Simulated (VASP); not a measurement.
A run of VASP 6.6.1 is set up as follows.

Contents of INCAR:

```
SYSTEM = BaTiO3
PREC = Accurate
ENCUT = 520
EDIFF = 1E-6
ISMEAR = -1
SIGMA = 0.05
LREAL = .False.
LASPH = .True.
NELM = 150
ALGO = Normal
ISIF = 2
LWAVE = .False.
LCHARG = .True.
LMAXMIX = 4
LDAU = .True.
LDAUTYPE = 2
LDAUL = -1 2 -1
LDAUU = 0 1 0
LDAUJ = 0 0 0
LDAUPRINT = 1
GGA = PS
LVHAR = .True.
NBANDS = 51
KPAR = 4
```

Contents of KPOINTS:

```
regular mesh
0
Gamma
  7 7 4
  0 0 0
```

POSCAR

```
BaTiO3
1.0
    3.9875494152     -0.0037846358      0.0038326611
   -0.0037846358      3.9872994464     -0.0038175384
    0.0076653221     -0.0076350767      7.9759647644
Ba Ti O
2 2 6
Direct
    0.5055909092      0.4944326666      0.2528152808
    0.5055895774      0.4944337352      0.7528167774
    0.0154206618      0.9846306842      0.0077594809
    1.0154249711      0.9846307219      0.5077597822
    0.4892413685      1.0051169407      0.9974223916
    0.4892377806      1.0051175648      0.4974215369
    0.9948623411      0.5107195347      0.9974184171
    0.9948604523      0.5107196446      0.4974178070
    0.9948873046      0.0050991892      0.2445846728
   -0.0051153666      0.0050993280      0.7445838433
```

Potentials or basis: VASP PAW PBE potentials, release 64 (Ba_sv, Ti_sv, O).

Launch:

```bash
$ cat potpaw_PBE.64/Ba_sv/POTCAR potpaw_PBE.64/Ti_sv/POTCAR potpaw_PBE.64/O/POTCAR > POTCAR
$ mpirun -np 4 vasp_std > vasp.out
```

Task: What does it give for the band gap on the k mesh?

Result: 2.30 eV.

Task: Estimate the pressure.

Result: 2.5 GPa.

Forces in eV/Å, atoms in the order of the input:
```
Ba  -0.020  0.020 -0.020
Ba  -0.020  0.020 -0.020
Ti  -0.105  0.105 -0.106
Ti  -0.105  0.105 -0.106
O    0.110 -0.008  0.008
O    0.110 -0.008  0.008
O    0.008 -0.110  0.008
O    0.008 -0.110  0.008
O    0.008 -0.008  0.111
O    0.008 -0.008  0.111
```

Caveat: the PAW data sets were made with another functional, which shifts forces and pressure a little; spin-orbit coupling is left out, which moves the levels of the heavy elements. A k mesh can miss the band edges.

Timing: the PBEsol+U single point behind this (10 atoms in its input) took 5.7 min (wall time) on 4 MPI ranks of virtual AMD Turin. The host was shared, so the time is rough.
